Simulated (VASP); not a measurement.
# TiPt3 (Pm-3m) in VASP: single point with PBE+U

Aim: the single point of TiPt3 with PBE+U.

Everything below comes from runs of VASP 6.6.1. Logs are shortened: lines on timing, memory, paths and dates and some standing lists are left out, and cuts for length are marked.

## 1. The cell of the first run

Symmetry: Pm-3m, No. 221, cubic system. Conventional cell: a = 3.969 Å, b = 3.969 Å, c = 3.969 Å, α = 90.00°, β = 90.00°, γ = 90.00°. Ti (site symmetry m-3m) has 12 Pt at 2.81 Å within 3.7 Å. Within 3.7 Å of Pt (site symmetry 4/mmm) lie 4 Ti at 2.81 Å and 8 Pt at 2.81 Å.

## 2. Single point, PBE+U, collinear spin

The input, INCAR:

```
  PREC = Accurate
  ENCUT = 500
  EDIFF = 1E-6
  ISMEAR = -1
  SIGMA = 0.05
  LREAL = False
  LASPH = True
  NELM = 200
  ALGO = Normal
  ISIF = 2
  LWAVE = False
  LCHARG = True
  ISPIN = 2
  MAGMOM = 1 0 0 0
  LORBIT = 11
  LMAXMIX = 4
  LDAU = True
  LDAUTYPE = 2
  LDAUL = 2 -1
  LDAUU = 1.5 0
  LDAUJ = 0 0
  LDAUPRINT = 1
  GGA = PE
  LELF = True
  LVHAR = True
  NBANDS = 33
  GGA_COMPAT = False
```

The input, KPOINTS:

```
regular mesh
0
Gamma
  2 2 2
```

The input, POSCAR:

```
TiPt3
1.0
    3.9690630000      0.0000000000      0.0000000000
    0.0000000000      3.9690630000      0.0000000000
    0.0000000000      0.0000000000      3.9690630000
Ti Pt
1 3
Direct
    0.0000000000      0.0000000000      0.0000000000
    0.5000000000      0.5000000000      0.0000000000
    0.5000000000      0.0000000000      0.5000000000
    0.0000000000      0.5000000000      0.5000000000
```

Potentials or basis: VASP PAW PBE potentials, release 64 (Ti_sv, Pt).

Started as:

```sh
$ cat potpaw_PBE.64/Ti_sv/POTCAR potpaw_PBE.64/Pt/POTCAR > POTCAR
$ mpirun -np 1 vasp_std > vasp.out
```

OUTCAR:

```text
PREC = Accurate
   ENCUT = 500
   EDIFF = 1E-6
   ISMEAR = -1
   LREAL = False
   LASPH = True
   NELM = 200
   ISIF = 2
   ISPIN = 2
   LORBIT = 11
   GGA = PE

 ion  position               nearest neighbor table
   1  0.000  0.000  0.000-   2 2.81   3 2.81   4 2.81   3 2.81   4 2.81   2 2.81   4 2.81   4 2.81
                             2 2.81   3 2.81   3 2.81   2 2.81
   2  0.500  0.500  0.000-   1 2.81   3 2.81   4 2.81   3 2.81   4 2.81   1 2.81   3 2.81   3 2.81
                             1 2.81   4 2.81   4 2.81   1 2.81
   3  0.500  0.000  0.500-   1 2.81   2 2.81   4 2.81   1 2.81   2 2.81   2 2.81   4 2.81   2 2.81
                             1 2.81   4 2.81   1 2.81   4 2.81
   4  0.000  0.500  0.500-   1 2.81   2 2.81   3 2.81   1 2.81   2 2.81   1 2.81   3 2.81   1 2.81
                             2 2.81   3 2.81   2 2.81   3 2.81

  LATTYP: Found a simple cubic cell.
 ALAT       =     3.9690630000

  Lattice vectors:

 A1 = (   3.9690630000,   0.0000000000,   0.0000000000)
 A2 = (   0.0000000000,   3.9690630000,   0.0000000000)
 A3 = (   0.0000000000,   0.0000000000,   3.9690630000)

Analysis of symmetry for initial positions (statically):
=====================================================================
 Subroutine PRICEL returns:
 Original cell was already a primitive cell.

 Routine SETGRP: Setting up the symmetry group for a
 simple cubic supercell.

 Subroutine GETGRP returns: Found 48 space group operations
 (whereof 48 operations were pure point group operations)
 out of a pool of 48 trial point group operations.

The static configuration has the point symmetry O_h .

Analysis of symmetry for dynamics (positions and initial velocities):
=====================================================================
 Subroutine PRICEL returns:
 Original cell was already a primitive cell.

 Routine SETGRP: Setting up the symmetry group for a
 simple cubic supercell.

 Subroutine GETGRP returns: Found 48 space group operations
 (whereof 48 operations were pure point group operations)
 out of a pool of 48 trial point group operations.

The dynamic configuration has the point symmetry O_h .

Analysis of structural, dynamic, and magnetic symmetry:
=====================================================================
 Subroutine PRICEL returns:
 Original cell was already a primitive cell.

 Routine SETGRP: Setting up the symmetry group for a
 simple cubic supercell.

 Subroutine GETGRP returns: Found 48 space group operations
 (whereof 48 operations were pure point group operations)
 out of a pool of 48 trial point group operations.

The overall configuration has the point symmetry O_h .

 Subroutine INISYM returns: Found 48 space group operations
 (whereof 48 operations are pure point group operations),
 and found     1 'primitive' translations

----------------------------------------------------------------------------------------

                                     Primitive cell

  volume of cell :      62.5265

  direct lattice vectors                    reciprocal lattice vectors
     3.969063000  0.000000000  0.000000000     0.251948634  0.000000000  0.000000000
     0.000000000  3.969063000  0.000000000     0.000000000  0.251948634  0.000000000
     0.000000000  0.000000000  3.969063000     0.000000000  0.000000000  0.251948634

  length of vectors
     3.969063000  3.969063000  3.969063000     0.251948634  0.251948634  0.251948634

  position of ions in fractional coordinates (direct lattice)
     0.000000000  0.000000000  0.000000000
     0.500000000  0.500000000  0.000000000
[... 74 lines left out ...]
   EFERMI =   0.00;   METHOD = LEGACY
   ISMEAR =    -1;   SIGMA  =   0.05  broadening in eV -4-tet -1-fermi 0-gaus
   EFERMI_NEDOS =   21; number of points for ismear=-14 and -15
   IALGO  =     38    algorithm
   IMIX   =      4    mixing-type and parameters
     AMIX     =   0.40;   BMIX     =  1.00
     AMIX_MAG =   1.60;   BMIX_MAG =  1.00
  volume/ion in A,a.u.               =      15.63       105.49
  Fermi-wavevector in a.u.,A,eV,Ry     =   1.433738  2.709373 27.968217  2.055606
  Thomas-Fermi vector in A             =   2.553224
   LORBIT       =     11    0 simple, 1 ext, 2 COOP (PROOUT), +10 PAW based schemes
 LDA+U is selected, type is set to LDAUTYPE =  2
   angular momentum for each species LDAUL =     2   -1
   U (eV)           for each species LDAUU =   1.5  0.0
   J (eV)           for each species LDAUJ =   0.0  0.0
   GGA     = PE    functional components
   LHFCALC =     F    Hartree Fock is set to
   AEXX    =    0.0000 exact exchange contribution
   IVDW    =     0    specifies the selected vdW correction
   LEPSILON=     F    determine dielectric tensor
   LRPA    =     F    only Hartree local field effects (RPA)
 spin polarized calculation
  energy-cutoff  :      500.00
  volume of cell :       62.53
 maximum number of plane-waves:      1622
 NGX is ok and might be reduce to    30

 number of electron      42.0000000 magnetization       1.0000000

atom =   1  type =  1  l = 2

 onsite density matrix

spin component  1

  0.0978  0.0000  0.0000  0.0000 -0.0000
  0.0000  0.0978 -0.0000  0.0000 -0.0000
  0.0000 -0.0000  0.1206 -0.0000 -0.0000
  0.0000  0.0000 -0.0000  0.0978  0.0000
 -0.0000 -0.0000 -0.0000  0.0000  0.1206

spin component  2

  0.2990  0.0000 -0.0000 -0.0000  0.0000
  0.0000  0.2990  0.0000 -0.0000  0.0000
 -0.0000  0.0000  0.1293 -0.0000 -0.0000
 -0.0000 -0.0000 -0.0000  0.2990 -0.0000
  0.0000  0.0000 -0.0000 -0.0000  0.1293

 occupancies and eigenvectors

  o =  0.0978  v =  0.0000  0.1133 -0.0000 -0.9936  0.0000  0.0000  0.0000  0.0000  0.0000  0.0000      0.0000  0.0000  0.0000  0.0000  0.0000  0.0000  0.0000  0.0000  0.0000  0.0000
  o =  0.0978  v =  1.0000  0.0000  0.0000  0.0000  0.0000  0.0000  0.0000  0.0000  0.0000  0.0000      0.0000  0.0000  0.0000  0.0000  0.0000  0.0000  0.0000  0.0000  0.0000  0.0000
  o =  0.0978  v =  0.0000 -0.9936 -0.0000 -0.1133 -0.0000  0.0000  0.0000  0.0000  0.0000  0.0000      0.0000  0.0000  0.0000  0.0000  0.0000  0.0000  0.0000  0.0000  0.0000  0.0000
  o =  0.1206  v =  0.0000  0.0000 -0.0543  0.0000 -0.9985  0.0000  0.0000  0.0000  0.0000  0.0000      0.0000  0.0000  0.0000  0.0000  0.0000  0.0000  0.0000  0.0000  0.0000  0.0000
  o =  0.1206  v =  0.0000  0.0000 -0.9985  0.0000  0.0543  0.0000  0.0000  0.0000  0.0000  0.0000      0.0000  0.0000  0.0000  0.0000  0.0000  0.0000  0.0000  0.0000  0.0000  0.0000
  o =  0.1293  v =  0.0000  0.0000  0.0000  0.0000  0.0000  0.0000  0.0000 -0.0577  0.0000 -0.9983      0.0000  0.0000  0.0000  0.0000  0.0000  0.0000  0.0000  0.0000  0.0000  0.0000
  o =  0.1293  v =  0.0000  0.0000  0.0000  0.0000  0.0000  0.0000  0.0000  0.9983  0.0000 -0.0577      0.0000  0.0000  0.0000  0.0000  0.0000  0.0000  0.0000  0.0000  0.0000  0.0000
  o =  0.2990  v =  0.0000  0.0000  0.0000  0.0000  0.0000  0.0000 -0.3133  0.0000 -0.9497 -0.0000      0.0000  0.0000  0.0000  0.0000  0.0000  0.0000  0.0000  0.0000  0.0000  0.0000
  o =  0.2990  v =  0.0000  0.0000  0.0000  0.0000  0.0000  0.0000 -0.9497  0.0000  0.3133  0.0000      0.0000  0.0000  0.0000  0.0000  0.0000  0.0000  0.0000  0.0000  0.0000  0.0000
  o =  0.2990  v =  0.0000  0.0000  0.0000  0.0000  0.0000  1.0000  0.0000  0.0000  0.0000  0.0000      0.0000  0.0000  0.0000  0.0000  0.0000  0.0000  0.0000  0.0000  0.0000  0.0000

 number of electron      42.0000005 magnetization      -1.2234562

 Free energy of the ion-electron system (eV)
  ---------------------------------------------------
  ext. energy  EPLUGINS =         0.00000000
  ---------------------------------------------------
  free energy    TOTEN  =       -27.72795995 eV

  energy without entropy =      -27.68893891  energy(sigma->0) =      -27.70844943

 E-fermi :  10.6884     XC(G=0): -12.9814

 val. band max:       10.6552983208   @ k =   0.5000   0.0000   0.0000
 cond. band min:      10.8713303587   @ k =   0.0000   0.0000   0.0000
 fundamental gap:      0.2160320379
 Fermi energy:        10.6884195952

 spin component 1

 k-point     1 :       0.0000    0.0000    0.0000
  band No.  band energies     occupation
      1     -47.1976      1.00000
      2     -23.3885      1.00000
      3     -23.3885      1.00000
      4     -23.3885      1.00000
      5       1.2264      1.00000
      6       3.9860      1.00000
[... 133 lines left out ...]
     32      19.6245      0.00000
     33      24.8584      0.00000
 Fermi energy:        10.6884195952

 spin component 2

 k-point     1 :       0.0000    0.0000    0.0000
  band No.  band energies     occupation
      1     -47.8235      1.00000
      2     -24.0144      1.00000
      3     -24.0144      1.00000
      4     -24.0144      1.00000
      5       1.1498      1.00000
      6       3.9318      1.00000
[... 133 lines left out ...]
     32      19.2963      0.00000
     33      24.7836      0.00000

------------------------ aborting loop because EDIFF is reached ----------------------------------------

  FORCE on cell =-STRESS in cart. coord.  units (eV):
  Direction    XX          YY          ZZ          XY          YZ          ZX
  --------------------------------------------------------------------------------------
  -------------------------------------------------------------------------------------
  Total       -0.8069041     -0.8069041     -0.8069041     -0.0000000     -0.0000000      0.0000000
  in kB      -20.6760947    -20.6760947    -20.6760947     -0.0000000     -0.0000000      0.0000000
  external PRESSURE =     -20.6760947 kB  Pullay stress =       0.0000000 kB

 VOLUME and BASIS-vectors are now :
 -----------------------------------------------------------------------------
  energy-cutoff  :      500.00
  volume of cell :       62.53
      direct lattice vectors                 reciprocal lattice vectors
     3.969063000  0.000000000  0.000000000     0.251948634  0.000000000  0.000000000
     0.000000000  3.969063000  0.000000000     0.000000000  0.251948634  0.000000000
     0.000000000  0.000000000  3.969063000     0.000000000  0.000000000  0.251948634

 POSITION                                       TOTAL-FORCE (eV/Angst)
 -----------------------------------------------------------------------------------
      0.00000      0.00000      0.00000         0.000000      0.000000      0.000000
      1.98453      1.98453      0.00000         0.000000      0.000000      0.000000
      1.98453      0.00000      1.98453         0.000000      0.000000      0.000000
      0.00000      1.98453      1.98453         0.000000      0.000000      0.000000
 -----------------------------------------------------------------------------------
    total drift:                                0.000000      0.000000     -0.000000

  FREE ENERGIE OF THE ION-ELECTRON SYSTEM (eV)
  ---------------------------------------------------
  free  energy   TOTEN  =       -27.7279599524 eV

  energy  without entropy=      -27.6889389079  energy(sigma->0) =      -27.70844943

 total charge

# of ion       s       p       d       tot
------------------------------------------
    1        2.197   6.175   1.671  10.044
    2        0.671   0.641   7.998   9.310
    3        0.671   0.641   7.998   9.310
    4        0.671   0.641   7.998   9.310
--------------------------------------------------
tot          4.209   8.097  25.666  37.972

 magnetization (x)

# of ion       s       p       d       tot
------------------------------------------
    1       -0.005  -0.006  -0.618  -0.629
    2        0.005  -0.013  -0.159  -0.167
    3        0.005  -0.013  -0.159  -0.167
    4        0.005  -0.013  -0.159  -0.167
--------------------------------------------------
tot          0.010  -0.045  -1.094  -1.129
```

Run time: 43 s. Hardware: 1 thread of AMD EPYC (Zen 3), shared host; peak memory 0.16 GiB.

Results:

- Free energy: -27.7280 eV
- Pressure: -2.1 GPa
- Net moment: -1.22 μB per cell
- Site moments: Ti -0.63; Pt -0.17 μB
- Valence electrons inside the program's atomic spheres: Ti 10.04; Pt 9.31

Eigenvalues of the final occupation matrices:
```csv
site,spin,trace,eigenvalues
site 1 d,1,0.53,0.10 0.10 0.10 0.12 0.12
site 1 d,2,1.16,0.13 0.13 0.30 0.30 0.30
```

Caveat: the k points lie up to 0.79 Å⁻¹ apart; spin-orbit coupling is left out, which moves the levels of the heavy elements; the U is typed as a test and isn't derived for this compound.
